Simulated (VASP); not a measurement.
Here is a VASP 6.6.1 calculation.

The input INCAR:

```
SYSTEM = Ti2Mo3
ALGO = Normal
EDIFF = 1E-6
ENCUT = 400
GGA = PE
GGA_COMPAT = .False.
ISIF = 2
ISMEAR = -1
LASPH = .True.
LCHARG = .False.
LREAL = .False.
LWAVE = .False.
NBANDS = 41
NELM = 120
NELMDL = -8
PREC = Accurate
SIGMA = 0.05
```

The input KPOINTS:

```
k-points
0
Gamma
  10 10 1
  0 0 0
```

POSCAR

```
Ti2Mo3
1.0
    2.8479936316      0.0000000000      0.0000000000
   -1.0646527624      2.6415113517      0.0000000000
    0.0000000000      0.0000000000     23.5014430068
Mo Ti
3 2
Direct
    0.0000000000      0.0000000000      0.3191293402
    0.0000000000      0.0000000000      0.5000000000
    0.0000000000      0.0000000000      0.6808706598
    0.5000000000      0.5000000000      0.4095646701
    0.5000000000      0.5000000000      0.5904353299
```

Potentials or basis: VASP PAW PBE potentials, release 64 (Mo_sv, Ti_sv).

Command:

```console
$ cat potpaw_PBE.64/Mo_sv/POTCAR potpaw_PBE.64/Ti_sv/POTCAR > POTCAR
$ mpirun -np 1 vasp_std > vasp.out
```

Task: Estimate the band gap on the k mesh.

Result: Zero (bands 33 and 34 overlap by 1.53 eV).

Task: Predict the largest force.

Result: 0.236 eV/Å.

Forces on the atoms (eV/Å):
```
Mo   0.000  0.000  0.158
Mo   0.000  0.000  0.000
Mo   0.000  0.000 -0.158
Ti   0.000  0.000 -0.236
Ti   0.000  0.000  0.236
```

Cost: the PBE single point behind this (5 atoms in its input) took 3 min of wall time on one MPI rank of Intel Xeon 6975P-C (Granite Rapids). The host was shared with other jobs, which can slow a run.
